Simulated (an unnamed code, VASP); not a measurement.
## One calculation of S, two programs

```xyz
1
Lattice="0.0000 1.9940 1.9940 1.9940 0.0000 1.9940 1.9940 1.9940 0.0000" Properties=species:S:1:pos:R:3 pbc="T T T"
S     0.0000    0.0000    0.0000
```

Alike in both runs: task single point; functional LDA; k mesh 16 × 16 × 16; occupations fermi-dirac, width 0.03 eV; no spin polarisation.

```csv
,VASP,unnamed code
version,VASP 6.6.1,unnamed code
potentials or method,"VASP PAW LDA potentials, release 64 (S), cutoff 500 eV","all-electron LAPW, scalar-relativistic"
```

The unnamed code gave:

| Quantity | Value |
| --- | --- |
| pressure (GPa) | -6.4 |

Estimate VASP's values.

pressure (GPa): -6.5.

LDA's correlation is that of Perdew and Zunger in VASP and of Perdew and Wang (1992) in the unnamed code. The unnamed code ran all-electron here, and VASP with PAW potentials.
